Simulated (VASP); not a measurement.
# GaAs (F-43m) in VASP: notebook

Runs on GaAs. Level: PBE. Tasks: single point.

Program: VASP 6.6.1. These are calculated values, not measurements. Logs are shortened: lines on timing, memory, paths and dates and some standing lists are left out, and cuts for length are marked.

### Step 1. The cell of the first run

The structure is cubic, space group F-43m (No. 216). The conventional cell has a = 5.725 Å, b = 5.725 Å, c = 5.725 Å, α = 90.00°, β = 90.00°, γ = 90.00°. Ga (site symmetry -43m) has 4 As at 2.48 Å within 3.3 Å. Within 3.3 Å of As (site symmetry -43m) lie 4 Ga at 2.48 Å.

### Step 2. Single point, PBE

File INCAR:

```
  PREC = Accurate
  ENCUT = 500
  EDIFF = 1E-6
  ISMEAR = -1
  SIGMA = 0.02
  LREAL = F
  LASPH = T
  NELM = 120
  ALGO = Normal
  ISIF = 2
  LWAVE = F
  LCHARG = F
  GGA = PE
  NBANDS = 16
  GGA_COMPAT = F
```

File KPOINTS:

```
Automatic mesh
0
Gamma
  7 7 7
```

File POSCAR:

```
GaAs
1.0
    0.0000000000      2.8624640167      2.8624640167
    2.8624640167      0.0000000000      2.8624640167
    2.8624640167      2.8624640167      0.0000000000
Ga As
1 1
Direct
    0.0000000000      0.0000000000      0.0000000000
    0.2500000000      0.2500000000      0.2500000000
```

Potentials or basis: VASP PAW PBE potentials, release 64 (Ga_d, As).

Launch:

```bash
$ cat potpaw_PBE.64/Ga_d/POTCAR potpaw_PBE.64/As/POTCAR > POTCAR
$ mpirun -np 1 vasp_std > vasp.out
```

OUTCAR:

```text
PREC = Accurate
   ENCUT = 500
   EDIFF = 1E-6
   ISMEAR = -1
   LREAL = F
   LASPH = T
   NELM = 120
   ISIF = 2
   GGA = PE

 ion  position               nearest neighbor table
   1  0.000  0.000  0.000-   2 2.48   2 2.48   2 2.48   2 2.48
   2  0.250  0.250  0.250-   1 2.48   1 2.48   1 2.48   1 2.48

  LATTYP: Found a face centered cubic cell.
 ALAT       =     5.7249280334

  Lattice vectors:

 A1 = (   0.0000000000,   2.8624640167,   2.8624640167)
 A2 = (   2.8624640167,   0.0000000000,   2.8624640167)
 A3 = (   2.8624640167,   2.8624640167,   0.0000000000)

Analysis of symmetry for initial positions (statically):
=====================================================================
 Subroutine PRICEL returns:
 Original cell was already a primitive cell.

 Routine SETGRP: Setting up the symmetry group for a
 face centered cubic supercell.

 Subroutine GETGRP returns: Found 24 space group operations
 (whereof 24 operations were pure point group operations)
 out of a pool of 48 trial point group operations.

The static configuration has the point symmetry T_d .

Analysis of symmetry for dynamics (positions and initial velocities):
=====================================================================
 Subroutine PRICEL returns:
 Original cell was already a primitive cell.

 Routine SETGRP: Setting up the symmetry group for a
 face centered cubic supercell.

 Subroutine GETGRP returns: Found 24 space group operations
 (whereof 24 operations were pure point group operations)
 out of a pool of 48 trial point group operations.

The dynamic configuration has the point symmetry T_d .

 Subroutine INISYM returns: Found 24 space group operations
 (whereof 24 operations are pure point group operations),
 and found     1 'primitive' translations

----------------------------------------------------------------------------------------

                                     Primitive cell

  volume of cell :      46.9083

  direct lattice vectors                    reciprocal lattice vectors
     0.000000000  2.862464017  2.862464017    -0.174674685  0.174674685  0.174674685
     2.862464017  0.000000000  2.862464017     0.174674685 -0.174674685  0.174674685
     2.862464017  2.862464017  0.000000000     0.174674685  0.174674685 -0.174674685

  length of vectors
     4.048135434  4.048135434  4.048135434     0.302545429  0.302545429  0.302545429

  position of ions in fractional coordinates (direct lattice)
     0.000000000  0.000000000  0.000000000
     0.250000000  0.250000000  0.250000000

  ion indices of the primitive-cell ions
   primitive index   ion index
                 1           1
                 2           2

----------------------------------------------------------------------------------------

 KPOINTS: Automatic mesh

Automatic generation of k-mesh.
 Grid dimensions read from file:
 generate k-points for:    7    7    7

 Generating k-lattice:

  Cartesian coordinates                     Fractional coordinates (reciprocal lattice)
    -0.024953526  0.024953526  0.024953526     0.142857143  0.000000000  0.000000000
     0.024953526 -0.024953526  0.024953526     0.000000000  0.142857143  0.000000000
     0.024953526  0.024953526 -0.024953526     0.000000000  0.000000000  0.142857143

  Length of vectors
     0.043220776  0.043220776  0.043220776

  Shift w.r.t. Gamma in fractional coordinates (k-lattice)
     0.000000000  0.000000000  0.000000000

 Subroutine IBZKPT returns following result:
 ===========================================

 Found     20 irreducible k-points:

 Following reciprocal coordinates:
            Coordinates               Weight
  0.000000  0.000000  0.000000      1.000000
  0.142857  0.000000  0.000000      8.000000
  0.285714  0.000000  0.000000      8.000000
  0.428571  0.000000  0.000000      8.000000
  0.142857  0.142857  0.000000      6.000000
  0.285714  0.142857  0.000000     24.000000
[... 12 lines left out ...]
 -0.428571  0.428571  0.142857     24.000000
 -0.285714  0.428571  0.142857     24.000000
   k-points           NKPTS =     20   k-points in BZ     NKDIM =     20   number of bands    NBANDS=     16
   number of dos      NEDOS =    301   number of ions     NIONS =      2
   total plane-waves  NPLWV =  27000
   dimension x,y,z NGX =    30 NGY =   30 NGZ =   30
   dimension x,y,z NGXF=    60 NGYF=   60 NGZF=   60
   ions per type =               1   1
   NGX,Y,Z   is equivalent  to a cutoff of  12.32, 12.32, 12.32 a.u.
   NGXF,Y,Z  is equivalent  to a cutoff of  24.64, 24.64, 24.64 a.u.
 SYSTEM =  unknown system
   PREC   = accura    normal or accurate (medium, high low for compatibility)
   ISTART =      0    job   : 0-new  1-cont  2-samecut
   ICHARG =      2    charge: 1-file 2-atom 10-const
   ISPIN  =      1    spin polarized calculation?
   LNONCOLLINEAR =      F non collinear calculations
   LSORBIT =      F    spin-orbit coupling
   LASPH  =      T    aspherical Exc in radial PAW
   ENCUT  =  500.0 eV  36.75 Ry    6.06 a.u.   7.38  7.38  7.38*2*pi/ulx,y,z
   NELM   =    120;   NELMIN=  2; NELMDL= -5     # of ELM steps
   EDIFF  = 0.1E-05   stopping-criterion for ELM
   LREAL  =      F    real-space projection
   EDIFFG = 0.1E-04   stopping-criterion for IOM
   NSW    =      0    number of steps for IOM
   IBRION =     -1    ionic relax: 0-MD 1-quasi-New 2-CG
   NFREE  =      0    steps in history (QN), initial steepest desc. (CG)
   ISIF   =      2    stress and relaxation
   ISYM   =      2    0-nonsym 1-usesym 2-fastsym
   POTIM  = 0.5000    time-step for ionic-motion
   TEBEG  =    0.0;   TEEND  =   0.0 temperature during run
   PSTRESS=    0.0 pullay stress
   NELECT =      18.0000    total number of electrons
   NUPDOWN=      -1.0000    fix difference up-down
   EMIN   =  10.00;   EMAX   =-10.00  energy-range for DOS
   EFERMI =   0.00;   METHOD = LEGACY
   ISMEAR =    -1;   SIGMA  =   0.02  broadening in eV -4-tet -1-fermi 0-gaus
   EFERMI_NEDOS =   21; number of points for ismear=-14 and -15
   IALGO  =     38    algorithm
   IMIX   =      4    mixing-type and parameters
     AMIX     =   0.40;   BMIX     =  1.00
     AMIX_MAG =   1.60;   BMIX_MAG =  1.00
  volume/ion in A,a.u.               =      23.45       158.28
  Fermi-wavevector in a.u.,A,eV,Ry     =   1.189640  2.248094 19.255561  1.415244
  Thomas-Fermi vector in A             =   2.325743
   LORBIT       =      0    0 simple, 1 ext, 2 COOP (PROOUT), +10 PAW based schemes
   GGA     = PE    functional components
   LHFCALC =     F    Hartree Fock is set to
   AEXX    =    0.0000 exact exchange contribution
   IVDW    =     0    specifies the selected vdW correction
   LEPSILON=     F    determine dielectric tensor
   LRPA    =     F    only Hartree local field effects (RPA)
 non-spin polarized calculation
  energy-cutoff  :      500.00
  volume of cell :       46.91
 maximum number of plane-waves:      1243
 NGX is ok and might be reduce to    30

 number of electron      17.9999984 magnetization

 Free energy of the ion-electron system (eV)
  ---------------------------------------------------
  ext. energy  EPLUGINS =         0.00000000
  ---------------------------------------------------
  free energy    TOTEN  =        -8.26367539 eV

  energy without entropy =       -8.26366835  energy(sigma->0) =       -8.26367187

 E-fermi :   3.7206     XC(G=0):  -9.4181

 val. band max:        3.5897061783   @ k =   0.0000   0.0000   0.0000
 cond. band min:       3.8293764639   @ k =   0.0000   0.0000   0.0000
 fundamental gap:      0.2396702856
 Fermi energy:         3.7205562640

 k-point     1 :       0.0000    0.0000    0.0000
  band No.  band energies     occupation
      1     -11.1600      2.00000
      2     -11.1600      2.00000
      3     -11.1600      2.00000
      4     -11.0897      2.00000
      5     -11.0897      2.00000
      6      -8.8727      2.00000
[... 8 lines left out ...]
     15      13.6171      0.00000
     16      13.6171      0.00000

 k-point     2 :       0.1429    0.0000    0.0000
  band No.  band energies     occupation
      1     -11.1742      2.00000
      2     -11.1560      2.00000
      3     -11.1560      2.00000
      4     -11.0899      2.00000
      5     -11.0899      2.00000
      6      -8.6485      2.00000
[... 8 lines left out ...]
     15      12.6927      0.00000
     16      12.6927      0.00000

 k-point     3 :       0.2857    0.0000    0.0000
  band No.  band energies     occupation
      1     -11.2033      2.00000
      2     -11.1482      2.00000
      3     -11.1482      2.00000
      4     -11.0890      2.00000
      5     -11.0890      2.00000
      6      -8.0407      2.00000
[... 8 lines left out ...]
     15      12.7434      0.00000
     16      12.7434      0.00000

 k-point     4 :       0.4286    0.0000    0.0000
  band No.  band energies     occupation
      1     -11.2246      2.00000
      2     -11.1435      2.00000
      3     -11.1435      2.00000
      4     -11.0868      2.00000
      5     -11.0868      2.00000
      6      -7.3523      2.00000
[... 8 lines left out ...]
     15      14.4445      0.00000
     16      14.4445      0.00000

 k-point     5 :       0.1429    0.1429    0.0000
  band No.  band energies     occupation
      1     -11.1824      2.00000
      2     -11.1522      2.00000
      3     -11.1522      2.00000
      4     -11.0930      2.00000
      5     -11.0876      2.00000
      6      -8.5735      2.00000
[... 8 lines left out ...]
     15      12.6288      0.00000
     16      13.9397      0.00000

 k-point     6 :       0.2857    0.1429    0.0000
  band No.  band energies     occupation
      1     -11.2055      2.00000
      2     -11.1455      2.00000
      3     -11.1438      2.00000
      4     -11.0953      2.00000
      5     -11.0858      2.00000
      6      -8.0889      2.00000
[... 8 lines left out ...]
     15      13.8506      0.00000
     16      13.9373      0.00000

 k-point     7 :       0.4286    0.1429    0.0000
  band No.  band energies     occupation
      1     -11.2257      2.00000
      2     -11.1412      2.00000
      3     -11.1383      2.00000
      4     -11.0934      2.00000
      5     -11.0848      2.00000
      6      -7.3867      2.00000
[... 8 lines left out ...]
     15      14.2521      0.00000
     16      15.2032      0.00000

 k-point     8 :      -0.4286    0.1429    0.0000
  band No.  band energies     occupation
      1     -11.2308      2.00000
      2     -11.1403      2.00000
      3     -11.1381      2.00000
      4     -11.0893      2.00000
      5     -11.0870      2.00000
      6      -7.0882      2.00000
[... 8 lines left out ...]
     15      14.0605      0.00000
     16      14.3499      0.00000

 k-point     9 :      -0.2857    0.1429    0.0000
  band No.  band energies     occupation
      1     -11.2176      2.00000
      2     -11.1431      2.00000
      3     -11.1424      2.00000
      4     -11.0911      2.00000
      5     -11.0876      2.00000
      6      -7.6255      2.00000
[... 8 lines left out ...]
     15      13.4406      0.00000
     16      15.2485      0.00000
[... 96 lines left out ...]
 k-point    15 :       0.4286    0.4286    0.0000
  band No.  band energies     occupation
      1     -11.2530      2.00000
      2     -11.1192      2.00000
      3     -11.1192      2.00000
      4     -11.1102      2.00000
      5     -11.0790      2.00000
      6      -6.7440      2.00000
[... 8 lines left out ...]
     15      16.3520      0.00000
     16      16.8599      0.00000

 k-point    16 :      -0.4286    0.4286    0.0000
  band No.  band energies     occupation
      1     -11.2530      2.00000
      2     -11.1223      2.00000
      3     -11.1190      2.00000
      4     -11.1073      2.00000
      5     -11.0804      2.00000
      6      -6.5203      2.00000
[... 8 lines left out ...]
     15      15.2508      0.00000
     16      16.6216      0.00000

 k-point    17 :       0.4286    0.2857    0.1429
  band No.  band energies     occupation
      1     -11.2243      2.00000
      2     -11.1390      2.00000
      3     -11.1355      2.00000
      4     -11.0975      2.00000
      5     -11.0846      2.00000
      6      -7.5379      2.00000
[... 8 lines left out ...]
     15      14.8314      0.00000
     16      15.3884      0.00000

 k-point    18 :      -0.4286    0.2857    0.1429
  band No.  band energies     occupation
      1     -11.2360      2.00000
      2     -11.1372      2.00000
      3     -11.1297      2.00000
      4     -11.0956      2.00000
      5     -11.0859      2.00000
      6      -6.9299      2.00000
[... 8 lines left out ...]
     15      14.5033      0.00000
     16      15.9238      0.00000

 k-point    19 :      -0.4286    0.4286    0.1429
  band No.  band energies     occupation
      1     -11.2470      2.00000
      2     -11.1283      2.00000
      3     -11.1217      2.00000
      4     -11.1035      2.00000
      5     -11.0824      2.00000
      6      -6.6699      2.00000
[... 8 lines left out ...]
     15      15.2853      0.00000
     16      16.7591      0.00000

 k-point    20 :      -0.2857    0.4286    0.1429
  band No.  band energies     occupation
      1     -11.2440      2.00000
      2     -11.1331      2.00000
      3     -11.1223      2.00000
      4     -11.0989      2.00000
      5     -11.0858      2.00000
      6      -6.5538      2.00000
[... 8 lines left out ...]
     15      14.8145      0.00000
     16      16.9792      0.00000

------------------------ aborting loop because EDIFF is reached ----------------------------------------

  FORCE on cell =-STRESS in cart. coord.  units (eV):
  Direction    XX          YY          ZZ          XY          YZ          ZX
  --------------------------------------------------------------------------------------
  -------------------------------------------------------------------------------------
  Total        0.2274212      0.2274212      0.2274212     -0.0000000      0.0000000      0.0000000
  in kB        7.7676830      7.7676830      7.7676830     -0.0000000      0.0000000      0.0000000
  external PRESSURE =       7.7676830 kB  Pullay stress =       0.0000000 kB

 VOLUME and BASIS-vectors are now :
 -----------------------------------------------------------------------------
  energy-cutoff  :      500.00
  volume of cell :       46.91
      direct lattice vectors                 reciprocal lattice vectors
     0.000000000  2.862464017  2.862464017    -0.174674685  0.174674685  0.174674685
     2.862464017  0.000000000  2.862464017     0.174674685 -0.174674685  0.174674685
     2.862464017  2.862464017  0.000000000     0.174674685  0.174674685 -0.174674685

 POSITION                                       TOTAL-FORCE (eV/Angst)
 -----------------------------------------------------------------------------------
      0.00000      0.00000      0.00000        -0.000000     -0.000000      0.000000
      1.43123      1.43123      1.43123         0.000000      0.000000      0.000000
 -----------------------------------------------------------------------------------
    total drift:                                0.000000      0.000000      0.000000

  FREE ENERGIE OF THE ION-ELECTRON SYSTEM (eV)
  ---------------------------------------------------
  free  energy   TOTEN  =        -8.2636753883 eV

  energy  without entropy=       -8.2636683480  energy(sigma->0) =       -8.26367187
```

It took 12 s on 1 thread of Intel Xeon 8481C, shared host; peak memory 0.17 GiB.

What came out:

* Free energy: -8.2637 eV
* Pressure: 0.8 GPa
* Band gap on the k mesh: 0.24 eV

Levels at points of the mesh, in eV from the valence-band top:
```csv
k point,band 5,band 6,band 7,band 8,band 9,band 10,band 11,band 12,band 13,band 14
"(0.00, 0.00, 0.00)",-14.68,-12.46,0.00,0.00,0.00,0.24,3.72,3.72,3.72,7.47
```

Caveat: semilocal functionals underestimate gaps, and a narrow one can read as zero.

(Continued in part 2 of 2.)
